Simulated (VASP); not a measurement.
# CdSe: dielectric tensor with PBE

CdSe:

```
Cd Se
1.0
     4.34072    0.00000    0.00000
    -2.17036    3.75917    0.00000
     0.00000    0.00000    7.07666
Cd Se
2 2
Cartesian
  0.0000 2.5061 0.0320
  2.1704 1.2531 3.5703
  0.0000 2.5061 2.6925
  2.1704 1.2531 6.2308
```

```json
{"Program": "VASP 6.6.1", "Task": "dielectric tensor", "Functional": "PBE", "Potentials or basis": "VASP PAW PBE potentials, release 64 (Cd, Se)", "Cutoff": "400 eV", "k mesh": "6 × 6 × 4", "Occupations": "gaussian, width 0.01 eV", "Spin": "no spin polarisation", "Dipole correction": "no", "Further INCAR settings": "ALGO = Normal; EDIFF = 1e-08"}
```

* Band gap on the k mesh: 0.61 eV
* Electronic dielectric tensor (diagonal): 13.92, 13.92, 13.00
* Born charges (mean of the diagonal): Cd +2.40; Se -2.40 e

Levels at points of the mesh, in eV from the valence-band top:
```
           k point  band 15  band 16  band 17  band 18  band 19  band 20  band 21  band 22
(0.00, 0.00, 0.00)    -0.73    -0.04     0.00     0.00     0.61     2.17     5.85     5.85
(0.50, 0.00, 0.00)    -2.55    -1.77    -1.27    -0.72     3.16     3.33     4.78     6.05
(0.00, 0.00, 0.50)    -0.38    -0.38    -0.38    -0.38     2.32     2.32     5.82     5.82
(0.50, 0.00, 0.50)    -1.30    -1.30    -1.29    -1.29     2.92     2.92     4.84     4.84
```

Electronic dielectric tensor:
```
13.92  0.00  0.00
 0.00 13.92  0.00
 0.00  0.00 13.00
```

Born effective charge tensors (e):
atom 1, Cd
```
2.38 0.00 0.00
0.00 2.38 0.00
0.00 0.00 2.45
```
atom 2, Cd
```
2.38 0.00 0.00
0.00 2.38 0.00
0.00 0.00 2.45
```
atom 3, Se
```
-2.38  0.00  0.00
 0.00 -2.38  0.00
 0.00  0.00 -2.45
```
atom 4, Se
```
-2.38  0.00  0.00
 0.00 -2.38  0.00
 0.00  0.00 -2.45
```

Run time: 7.9 min on 1 thread of Oxide Virtual Turin-like Processor, on a shared host, peak memory 0.32 GiB.

Caveat: the gap is small at this level, which inflates the dielectric constant; semilocal functionals underestimate gaps, and a narrow one can read as zero. As with any semilocal functional, this PBE gap is likely too small.
